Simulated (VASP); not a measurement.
Wanted: the native input for a VASP 6.6.1 run.

```yaml
Task: single point
Functional: PBE
Potentials_or_basis: VASP PAW PBE potentials, release 64 (Sn_d, O)
Cutoff: 520 eV
k_mesh: 6 × 6 × 10
Occupations: gaussian, width 0.05 eV
Spin: no spin polarisation
Dipole_correction: no
Further_INCAR_settings: ALGO = Normal; EDIFF = 1e-07; NBANDS = 35
```

The structure of SnO2 lies in POSCAR:

```
SnO2
1.0
    4.7798320928      0.0000000000      0.0000000000
    0.0000000000      4.7798456210      0.0000000000
    0.0000000000      0.0000000000      3.0390172446
Sn O
2 4
Direct
    0.5000000000      0.5000000000      0.5000000000
    0.0000000000      0.0000000000      0.0000000000
    0.2854934609      0.3205376926      0.0000000000
    0.7854934609      0.1794623074      0.5000000000
    0.2145065391      0.8205376926      0.5000000000
    0.7145065391      0.6794623074      0.0000000000
```

These files were run (other wordings do the same):

INCAR

```
SYSTEM = SnO2
PREC = Accurate
ENCUT = 520
EDIFF = 1E-7
ISMEAR = 0
SIGMA = 0.05
LREAL = .False.
LASPH = .True.
NELM = 60
ALGO = Normal
ISIF = 2
LWAVE = .False.
LCHARG = .False.
GGA = PE
NBANDS = 35
```

KPOINTS

```
regular mesh
0
Gamma
  6 6 10
  0 0 0
```

Potentials or basis: VASP PAW PBE potentials, release 64 (Sn_d, O).

Command:

```console
$ cat potpaw_PBE.64/Sn_d/POTCAR potpaw_PBE.64/O/POTCAR > POTCAR
$ mpirun -np 1 vasp_std > vasp.out
```

Results of the run:

The pressure is 20.1 GPa. The largest force is 0.035 eV/Å and the band gap on the k mesh is 1.74 eV.

Caveat: the stress differs along the axes, from 13 to 32 GPa; spin-orbit coupling is left out, which moves the levels of the heavy elements.

Wall time 3.2 min on 1 thread of Oxide Virtual Turin-like Processor (shared host), peak memory 0.26 GiB.
